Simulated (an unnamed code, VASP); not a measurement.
Two plane-wave programs on F

```
F
1.0
     2.75706   -1.63343   -0.00385
     2.75706    1.63343   -0.00385
    -1.54992    0.00000    7.32963
F
4
Cartesian
  0.1548 0.0000 0.6908
  3.8094 0.0000 6.6311
  1.8813 0.0000 4.3618
  2.0829 0.0000 2.9602
```

Alike in both runs: task relaxation of cell and atoms; functional PBE; dispersion D3(BJ); k mesh 8 × 8 × 4; occupations gaussian, width 0.02 eV; no spin polarisation.

|  | VASP | unnamed code |
| --- | --- | --- |
| version | VASP 6.6.1 | unnamed code |
| potentials or method | VASP PAW PBE potentials, release 64 (F) | scalar-relativistic, plane waves, PAW |
| plane-wave cutoff (eV) | 800 | 420 |
| valence electrons in the cell | 28 | 28 |

The unnamed code gave:

```
gap on the k mesh at the Fermi level, each at its own relaxed structure (eV)  : 2.85
relaxed volume (Å³/atom)                                                      : 17.47
relaxed length of the cell vector where the two differ most in proportion (Å) : 3.393
```

Which values does VASP return?

gap on the k mesh at the Fermi level, each at its own relaxed structure (eV): 2.58; relaxed volume (Å³/atom): 16.32; relaxed length of the cell vector where the two differ most in proportion (Å): 3.274.

One of these differences is far larger than is usual between the two programs; its cause wasn't traced.
